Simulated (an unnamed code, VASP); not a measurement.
## ZnO in VASP and in the unnamed code

```xyz
2
Lattice="0.0000 2.1045 2.1713 2.1045 0.0000 2.1713 2.1045 2.1045 0.0000" Properties=species:S:1:pos:R:3 pbc="T T T"
Zn    0.0000    0.0000    0.0000
O     2.1045    2.1045    2.1713
```

Change from the starting cell: epitaxial_xy strain -1.4%.

Alike in both runs: task single point; functional r2SCAN; k mesh 10 × 10 × 10; no spin polarisation.

|  | VASP | unnamed code |
| --- | --- | --- |
| version | VASP 6.6.1 | unnamed code |
| potentials or method | VASP PAW PBE potentials, release 64 (Zn, O_h) | plane waves, PAW |
| plane-wave cutoff (eV) | 1480 | 500 |
| occupations | gaussian, width 0.01 eV | fixed |
| valence electrons in the cell | 18 | 18 |

```tsv
	VASP	unnamed code	unnamed code less VASP
gap on the k mesh at the Fermi level (eV)	1.51	1.52	+0.017
pressure (GPa)	3.6	2.3	-1.31
traceless stress, the component that is largest in VASP (GPa)	-2.53	-2.34	+0.192
```

VASP's potentials were made for PBE, not for r2SCAN.
